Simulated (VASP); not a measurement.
Runs of VASP 6.6.1 on Sr. The structure is that of space group P6_3/mmc (No. 194), or close to it. The cells are those of the table. This isn't the form of Sr at room conditions, which is fcc.

| cell | gap on the mesh (eV) | pressure (GPa) |
| --- | --- | --- |
| a = 4.393, b = 4.393, c = 14.379 Å, angles 90.0, 90.0, 120.0°, 4 atoms | none | (b) |
| a = 4.155, b = 4.155, c = 13.601 Å, angles 90.0, 90.0, 120.0°, 4 atoms | none | 1.7 |
| a = 4.277, b = 4.277, c = 14.001 Å, angles 90.0, 90.0, 120.0°, 4 atoms | none | 0.5 |
| a = 4.217, b = 4.217, c = 13.804 Å, angles 90.0, 90.0, 120.0°, 4 atoms | none | 1.1 |
| a = 4.336, b = 4.336, c = 14.193 Å, angles 90.0, 90.0, 120.0°, 4 atoms | none | (a) |

Alike in all rows: task single point; level revPBE; potentials or basis VASP PAW PBE potentials, release 64 (Sr_sv); no spin polarisation; k mesh 10 × 10 × 3; cutoff (eV) 520; smearing fermi-dirac 0.1 eV.

Problem. Fill in the values left out.

Solution. (a) 0.0; (b) -0.4.

Caveats: the PAW data sets were made with another functional, which shifts forces and pressure a little.

A k mesh can miss the band edges, and the runs leave out spin-orbit coupling on Sr.

A gap of «none» marks levels without a gap at the run's occupations.

Run times: 5 timed runs behind this (revPBE single point; inputs of 4 atoms) took 4.5 to 5.6 min of wall time each (median 5.3 min), on one MPI rank of virtual AMD Turin. Launch command: `mpirun -np 1 vasp_std > vasp.out`. The hosts were shared with other jobs, which can slow a run.
